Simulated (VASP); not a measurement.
Input of a VASP 6.6.1 run:

Contents of INCAR:

```
SYSTEM = In3TeMo3
  ALGO = Normal
  EDIFF = 1E-6
  ENCUT = 500
  GGA = PE
  GGA_COMPAT = .False.
  ISIF = 2
  ISMEAR = 0
  LASPH = .True.
  LCHARG = .False.
  LREAL = .False.
  LWAVE = .False.
  NBANDS = 52
  NELM = 120
  PREC = Accurate
  SIGMA = 0.2
```

KPOINTS

```
k-points
0
Gamma
  3 3 3
  0 0 0
```

The input POSCAR:

```
In3TeMo3
1.0
    2.8536611279      1.6475620203      5.3394014219
   -2.8536611279      1.6475620203      5.3394014219
    0.0000000000     -3.2951240407      5.3394014219
In Te Mo
3 1 3
Direct
    0.5000000000      0.0000000000      0.0000000000
    0.0000000000      0.0000000000      0.5000000000
    0.0000000000      0.5000000000      0.0000000000
    0.0000000000      0.0000000000      0.0000000000
    0.0000000000      0.5000000000      0.5000000000
    0.5000000000      0.5000000000      0.0000000000
    0.5000000000      0.0000000000      0.5000000000
```

Potentials or basis: VASP PAW PBE potentials, release 64 (In_d, Te, Mo_sv).

Command:

```sh
$ cat potpaw_PBE.64/In_d/POTCAR potpaw_PBE.64/Te/POTCAR potpaw_PBE.64/Mo_sv/POTCAR > POTCAR
$ mpirun -np 1 vasp_std > vasp.out
```

Q: Predict the band gap on the k mesh.

A: Zero (an odd number of electrons rules out a gap without spin polarisation).

Q: What does it give for the pressure?

A: 0.1 GPa.

Stress tensor (GPa, compression positive):
```
-0.11  0.00  0.00
 0.00 -0.11  0.00
 0.00  0.00  0.51
```

Caveat: the k points lie up to 0.44 Å⁻¹ apart, too coarse for converged energies and pressures of a metal; spin-orbit coupling is left out, which moves the levels of the heavy elements.

Cost: the PBE single point behind this (7 atoms in its input) took 2.2 min of wall time on one MPI rank of Intel Xeon 8259CL. The host was shared with other jobs, which can slow a run.
